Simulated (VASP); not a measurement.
Nb, 1 atom in the cell. Symmetry: Im-3m, No. 229, cubic system. Conventional cell: a = 3.328 Å, b = 3.328 Å, c = 3.328 Å, α = 90.00°, β = 90.00°, γ = 90.00°. Nb (site symmetry m-3m) has 14 Nb at 2.88 to 3.33 Å within 3.8 Å. 

| Item | Value |
| --- | --- |
| Program | VASP 6.6.1 |
| Task | single point |
| Functional | LDA |
| Potentials or basis | VASP PAW LDA potentials, release 64 (Nb_sv) |
| Cutoff | 500 eV |
| k mesh | 8 × 8 × 8 |
| Occupations | gaussian, width 0.1 eV |
| Spin | no spin polarisation |
| Dipole correction | no |
| Further INCAR settings | ALGO = Normal; EDIFF = 1e-06; NBANDS = 12 |

Potentials or basis: VASP PAW LDA potentials, release 64 (Nb_sv).

Launch:

```bash
$ cat potpaw_LDA.64/Nb_sv/POTCAR > POTCAR
$ mpirun -np 1 vasp_std > vasp.out
```

Hardware: 1 thread of Intel Xeon 8481C (shared host).

Problem. How long does it take, and how much memory?

Solution. Run time: 4.6 s on 1 thread of Intel Xeon 8481C (shared host), peak memory 0.13 GiB. Counts: scf iterations 12, k points 29.
